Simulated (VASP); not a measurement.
# K (P-1) in VASP: further runs, part 2 of 2

VASP 6.6.1. The steps go on from the part before.

**3. Single point, PBE (one atom moved)**

INCAR

```
ALGO = Fast
EDIFF = 1E-6
ENCUT = 520
GGA = PE
ISIF = 2
ISMEAR = 0
LASPH = T
LCHARG = F
LREAL = F
LWAVE = F
NBANDS = 16
NELM = 100
PREC = Accurate
SIGMA = 0.1
```

KPOINTS

```
k-points
0
Gamma
  9 9 6
```

POSCAR

```
K
1.0
    4.7623960204      0.0000000000      0.0000000000
   -2.3811980102      4.1243559365      0.0000000000
    0.0000000000      0.0000000000      7.8299713200
K
2
Direct
    0.3333333300      0.6666666700      0.2500000000
    0.6885772861      0.3774905276      0.7081339463
```

Potentials or basis: VASP PAW PBE potentials, release 64 (K_sv).

Command:

```
$ cat potpaw_PBE.64/K_sv/POTCAR > POTCAR
$ mpirun -np 1 vasp_std > vasp.out
```

OUTCAR:

```text
EDIFF = 1E-6
   ENCUT = 520
   GGA = PE
   ISIF = 2
   ISMEAR = 0
   LASPH = T
   LREAL = F
   NELM = 100
   PREC = Accurate

 ion  position               nearest neighbor table
   1  0.333  0.667  0.250-
   2  0.689  0.377  0.708-

  LATTYP: Found a hexagonal cell.
 ALAT       =     4.7623960204
 C/A-ratio  =     1.6441243623

  Lattice vectors:

 A1 = (   4.7623960204,   0.0000000000,   0.0000000000)
 A2 = (  -2.3811980102,   4.1243559365,   0.0000000000)
 A3 = (   0.0000000000,   0.0000000000,   7.8299713200)

Analysis of symmetry for initial positions (statically):
=====================================================================
 Subroutine PRICEL returns:
 Original cell was already a primitive cell.

 Routine SETGRP: Setting up the symmetry group for a
 hexagonal supercell.

 Subroutine GETGRP returns: Found  2 space group operations
 (whereof  1 operations were pure point group operations)
 out of a pool of 24 trial point group operations.
[... 162 lines left out ...]
  free energy    TOTEN  =        -2.07595173 eV

  energy without entropy =       -2.06732891  energy(sigma->0) =       -2.07164032

 E-fermi :  -0.1867     XC(G=0):  -5.5373

 val. band max:       -0.1906297793   @ k =  -0.4444   0.2222   0.5000
 cond. band min:      -0.1797498469   @ k =  -0.1111  -0.1111   0.1667
 fundamental gap:      0.0108799324
 Fermi energy:        -0.1867138776

 k-point     1 :       0.0000    0.0000    0.0000
  band No.  band energies     occupation
      1     -32.3709      2.00000
      2     -32.3670      2.00000
      3     -15.8854      2.00000
      4     -15.8349      2.00000
      5     -15.8297      2.00000
      6     -15.8228      2.00000
[... 433 lines left out ...]
      3     -15.8726      2.00000
      4     -15.8697      2.00000
      5     -15.8548      2.00000
      6     -15.8475      2.00000
[... 8 lines left out ...]
     15       3.5105      0.00000
     16       4.0698      0.00000

 [... further k-points ...]

------------------------ aborting loop because EDIFF is reached ----------------------------------------

  FORCE on cell =-STRESS in cart. coord.  units (eV):
  Direction    XX          YY          ZZ          XY          YZ          ZX
  --------------------------------------------------------------------------------------
  -------------------------------------------------------------------------------------
  Total       -0.0697161     -0.1656172      0.0048068     -0.0001951     -0.0173709      0.0001126
  in kB       -0.7262765     -1.7253378      0.0500758     -0.0020328     -0.1809637      0.0011728
  external PRESSURE =      -0.8005128 kB  Pullay stress =       0.0000000 kB

 VOLUME and BASIS-vectors are now :
 -----------------------------------------------------------------------------
  energy-cutoff  :      520.00
  volume of cell :      153.79
      direct lattice vectors                 reciprocal lattice vectors
     4.762396020  0.000000000  0.000000000     0.209978338  0.121231050  0.000000000
    -2.381198010  4.124355936  0.000000000     0.000000000  0.242462100  0.000000000
     0.000000000  0.000000000  7.829971320     0.000000000  0.000000000  0.127714389

 POSITION                                       TOTAL-FORCE (eV/Angst)
 -----------------------------------------------------------------------------------
     -0.00000      2.74957      1.95749        -0.000070      0.011601     -0.113596
      2.38040      1.55691      5.54467         0.000070     -0.011601      0.113596
 -----------------------------------------------------------------------------------
    total drift:                               -0.000000      0.000000     -0.000001

  FREE ENERGIE OF THE ION-ELECTRON SYSTEM (eV)
  ---------------------------------------------------
  free  energy   TOTEN  =        -2.0759517333 eV

  energy  without entropy=       -2.0673289071  energy(sigma->0) =       -2.07164032
```

stdout:

```text
POSCAR found type information on POSCAR K
 POSCAR found :  1 types and       2 ions
 scaLAPACK will be used
 LDA part: xc-table for (Slater+PW92), standard interpolation
 POSCAR, INCAR and KPOINTS ok, starting setup
 FFT: planning ... GRIDC
 FFT: planning ... GRID_SOFT
 FFT: planning ... GRID
 WAVECAR not read
 entering main loop
WARNING in EDDRMM: call to ZHEGV failed, returncode =   8  4     13
WARNING in EDDRMM: call to ZHEGV failed, returncode =   6  3     13
WARNING in EDDRMM: call to ZHEGV failed, returncode =   8  4     11
WARNING in EDDRMM: call to ZHEGV failed, returncode =   8  4     15
WARNING in EDDRMM: call to ZHEGV failed, returncode =   8  4     13
WARNING in EDDRMM: call to ZHEGV failed, returncode =   8  4     13
```

It took 3.9 min on 1 thread of Intel Xeon Platinum 8559C (Emerald Rapids), shared host; peak memory 0.6 GiB.

What came out:

* Free energy: -2.0760 eV
* Pressure: -0.1 GPa
* Largest force: 0.114 eV/Å
* Band gap on the k mesh: zero (band 9 reaches 0.87 eV, above the bottom of band 10 at -1.51 eV)

Forces in eV/Å, atoms in the order of the input:
```
K    0.000  0.012 -0.114
K    0.000 -0.012  0.114
```

Levels at points of the mesh, in eV from the Fermi level:
```
           k point  band 5  band 6  band 7  band 8  band 9  band 10  band 11  band 12  band 13  band 14
(0.00, 0.00, 0.00)  -15.64  -15.64  -15.64  -15.64   -2.12     0.27     0.50     3.96     4.03     4.08
(0.00, 0.00, 0.50)  -15.65  -15.64  -15.64  -15.64   -1.54    -1.33     2.45     2.90     4.00     4.02
```

Caveat: the cell differs from its parent crystal (one atom moved).

**4. Single point, PBE (atoms moved at random and the cell strained at random)**

INCAR

```
PREC     = Accurate       # precision mode
ENCUT    = 520            # plane-wave cutoff, eV
EDIFF    = 1E-6           # SCF threshold, eV
ISMEAR   = 0              # smearing method
SIGMA    = 0.1            # smearing width, eV
LREAL    = F              # projectors in reciprocal space
LASPH    = T              # aspherical terms in the spheres
NELM     = 100            # most SCF steps
ALGO     = Fast           # electronic algorithm
ISIF     = 2              # what is computed and relaxed
LWAVE    = F              # write WAVECAR
LCHARG   = F              # write CHGCAR
GGA      = PE             # functional
NBANDS   = 16             # bands
```

KPOINTS

```
Automatic mesh
0
Gamma
  10 10 6
```

POSCAR

```
K
1.0
    4.7788739106     -0.0173351215     -0.0039527887
   -2.4044496109      4.1384676471     -0.1217542837
   -0.0064988762     -0.2348991396      7.8853292172
K
2
Direct
    0.3417439819      0.6659295852      0.2384048107
    0.6582560181      0.3340704148      0.7615951893
```

Potentials or basis: VASP PAW PBE potentials, release 64 (K_sv).

Command:

```
$ cat potpaw_PBE.64/K_sv/POTCAR > POTCAR
$ mpirun -np 1 vasp_std > vasp.out
```

OUTCAR:

```text
PREC = Accurate
   ENCUT = 520
   EDIFF = 1E-6
   ISMEAR = 0
   LREAL = F
   LASPH = T
   NELM = 100
   ISIF = 2
   GGA = PE

 ion  position               nearest neighbor table
   1  0.342  0.666  0.238-
   2  0.658  0.334  0.762-

  LATTYP: Found a triclinic cell.
 ALAT       =     4.7578804437
 B/A-ratio  =     1.0044193087
 C/A-ratio  =     1.6580555065
 COS(alpha) =     0.0015425562
 COS(beta)  =     0.0526114315
 COS(gamma) =     0.4959272885

[... 642 lines left out ...]
     16       4.2438      0.00000

 [... further k-points ...]

------------------------ aborting loop because EDIFF is reached ----------------------------------------

  FORCE on cell =-STRESS in cart. coord.  units (eV):
  Direction    XX          YY          ZZ          XY          YZ          ZX
  --------------------------------------------------------------------------------------
  -------------------------------------------------------------------------------------
  Total       -0.1146218     -0.1389844     -0.1845817     -0.0057024      0.0678626     -0.0081531
  in kB       -1.1811287     -1.4321745     -1.9020360     -0.0587610      0.6992954     -0.0840146
  external PRESSURE =      -1.5051131 kB  Pullay stress =       0.0000000 kB

 VOLUME and BASIS-vectors are now :
 -----------------------------------------------------------------------------
  energy-cutoff  :      520.00
  volume of cell :      155.48
      direct lattice vectors                 reciprocal lattice vectors
     4.778873911 -0.017335122 -0.003952789     0.209699824  0.121947554  0.003805572
    -2.404449611  4.138467647 -0.121754284     0.000885128  0.242362020  0.007220546
    -0.006498876 -0.234899140  7.885329217     0.000118786  0.003803347  0.126931184

 POSITION                                       TOTAL-FORCE (eV/Angst)
 -----------------------------------------------------------------------------------
      0.03041      2.69400      1.79747        -0.003887      0.003450      0.062554
      2.33752      1.19223      5.96215         0.003887     -0.003450     -0.062554
 -----------------------------------------------------------------------------------
    total drift:                               -0.000000      0.000000     -0.000000

  FREE ENERGIE OF THE ION-ELECTRON SYSTEM (eV)
  ---------------------------------------------------
  free  energy   TOTEN  =        -2.0884289669 eV

  energy  without entropy=       -2.0808068026  energy(sigma->0) =       -2.08461788
```

OSZICAR:

```text
N       E                     dE             d eps       ncg     rms          rms(c)
DAV:   1     0.113055197436E+03    0.11306E+03   -0.75402E+03  9744   0.880E+02
DAV:   2     0.654850780258E+01   -0.10651E+03   -0.10405E+03 11696   0.260E+02
DAV:   3    -0.170442376596E+01   -0.82529E+01   -0.82284E+01 18288   0.520E+01
DAV:   4    -0.208124542983E+01   -0.37682E+00   -0.37649E+00 13944   0.849E+00
DAV:   5    -0.208796339320E+01   -0.67180E-02   -0.67169E-02 16248   0.904E-01    0.263E+00
RMM:   6    -0.208767411327E+01    0.28928E-03   -0.26628E-03 10406   0.323E-01    0.162E+00
RMM:   7    -0.208823909589E+01   -0.56498E-03   -0.56614E-03 12099   0.450E-01    0.696E-02
RMM:   8    -0.208837583383E+01   -0.13674E-03   -0.74608E-04 15072   0.179E-01    0.282E-02
RMM:   9    -0.208842085782E+01   -0.45024E-04   -0.14697E-04 16267   0.724E-02    0.162E-02
RMM:  10    -0.208842610886E+01   -0.52510E-05   -0.46698E-05 17033   0.331E-02    0.483E-03
RMM:  11    -0.208842797768E+01   -0.18688E-05   -0.14765E-05 16314   0.190E-02    0.275E-03
RMM:  12    -0.208842896694E+01   -0.98926E-06   -0.69982E-06 14194   0.121E-02
   1 F= -.20884290E+01 E0= -.20846179E+01  d E =-.762216E-02
```

stdout:

```text
POSCAR found type information on POSCAR K
 POSCAR found :  1 types and       2 ions
 scaLAPACK will be used
 LDA part: xc-table for (Slater+PW92), standard interpolation
 POSCAR, INCAR and KPOINTS ok, starting setup
 FFT: planning ... GRIDC
 FFT: planning ... GRID_SOFT
 FFT: planning ... GRID
 WAVECAR not read
 entering main loop
WARNING in EDDRMM: call to ZHEGV failed, returncode =   8  4     10
WARNING in EDDRMM: call to ZHEGV failed, returncode =   8  4     13
WARNING in EDDRMM: call to ZHEGV failed, returncode =   6  3     15
WARNING in EDDRMM: call to ZHEGV failed, returncode =   6  3     11
WARNING in EDDRMM: call to ZHEGV failed, returncode =   8  4     10
WARNING in EDDRMM: call to ZHEGV failed, returncode =   6  3     13
WARNING in EDDRMM: call to ZHEGV failed, returncode =   8  4     10
WARNING in EDDRMM: call to ZHEGV failed, returncode =   8  4     14
WARNING in EDDRMM: call to ZHEGV failed, returncode =   8  4     14
```

Wall time 4.4 min (1 thread of Intel Xeon Platinum 8559C (Emerald Rapids), shared host); peak memory 0.7 GiB.

Results:

```yaml
Free_energy: -2.0884 eV
Pressure: -0.2 GPa
Largest_force: 0.063 eV/Å
Band_gap_on_the_k_mesh: zero (band 9 reaches 0.59 eV, above the bottom of band 10 at -1.58 eV)
```

Forces in eV/Å, atoms in the order of the input:
```
K   -0.004  0.003  0.063
K    0.004 -0.003 -0.063
```

Levels at points of the mesh, in eV from the Fermi level:
| k point | band 7 | band 8 | band 9 | band 10 | band 11 | band 12 |
| --- | --- | --- | --- | --- | --- | --- |
| (0.00, 0.00, 0.00) | -15.60 | -15.60 | -2.07 | 0.30 | 0.52 | 4.01 |
| (0.50, 0.00, 0.00) | -15.62 | -15.61 | 0.15 | 0.29 | 1.62 | 2.00 |
| (0.00, 0.50, 0.00) | -15.62 | -15.61 | 0.16 | 0.28 | 1.63 | 2.00 |
| (0.50, 0.50, 0.00) | -15.62 | -15.61 | 0.14 | 0.26 | 1.65 | 2.02 |
| (0.00, 0.00, 0.50) | -15.61 | -15.61 | -1.45 | -1.33 | 2.56 | 2.80 |
| (0.50, 0.00, 0.50) | -15.62 | -15.62 | 0.58 | 0.70 | 0.80 | 0.94 |
| (0.00, 0.50, 0.50) | -15.62 | -15.61 | 0.54 | 0.67 | 0.81 | 0.99 |
| (0.50, 0.50, 0.50) | -15.62 | -15.61 | 0.56 | 0.66 | 0.79 | 0.91 |

Caveat: the cell differs from its parent crystal (atoms moved at random and the cell strained at random).
